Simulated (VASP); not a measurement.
Here is a VASP 6.6.1 calculation.

INCAR

```
SYSTEM = LaAs
  ALGO = Normal
  DIPOL = 0.5 0.5 0.500
  EDIFF = 1E-6
  ENCUT = 400
  GGA = PE
  GGA_COMPAT = .FALSE.
  IDIPOL = 3
  ISIF = 2
  ISMEAR = 0
  IVDW = 12
  LASPH = .TRUE.
  LCHARG = .FALSE.
  LDIPOL = .TRUE.
  LMAXMIX = 6
  LREAL = .FALSE.
  LWAVE = .FALSE.
  NBANDS = 15
  NELM = 200
  NELMDL = -8
  PREC = Accurate
  SIGMA = 0.1
```

Contents of KPOINTS:

```
k-points
0
G
  4 4 1
  0 0 0
```

File POSCAR:

```
LaAs
1.0
    4.2767750000      0.0000000000      0.0000000000
    0.0000000000      4.2767750000      0.0000000000
    0.0000000000      0.0000000000     28.0000000000
La As
1 1
Direct
    0.0000000000      0.0000000000      0.5035714286
    0.5000000000      0.5000000000      0.4964285714
```

Potentials or basis: VASP PAW PBE potentials, release 64 (La, As).

Run with:

```console
$ cat potpaw_PBE.64/La/POTCAR potpaw_PBE.64/As/POTCAR > POTCAR
$ mpirun -np 1 vasp_std > vasp.out
```

Q: Estimate the dispersion energy per atom.

A: -0.146 eV.

Q: Predict the band gap on the k mesh.

A: 0.19 eV.

Forces on the atoms (eV/Å):
```
La   0.000  0.000 -0.233
As   0.000  0.000  0.233
```

Caveat: semilocal functionals underestimate gaps, and a narrow one can read as zero; spin-orbit coupling is left out, which moves the levels of the heavy elements.

The PBE+D3(BJ) single point behind this (2 atoms in its input) took 97 s on one MPI rank of Intel Xeon 8481C. The host was shared with other jobs.
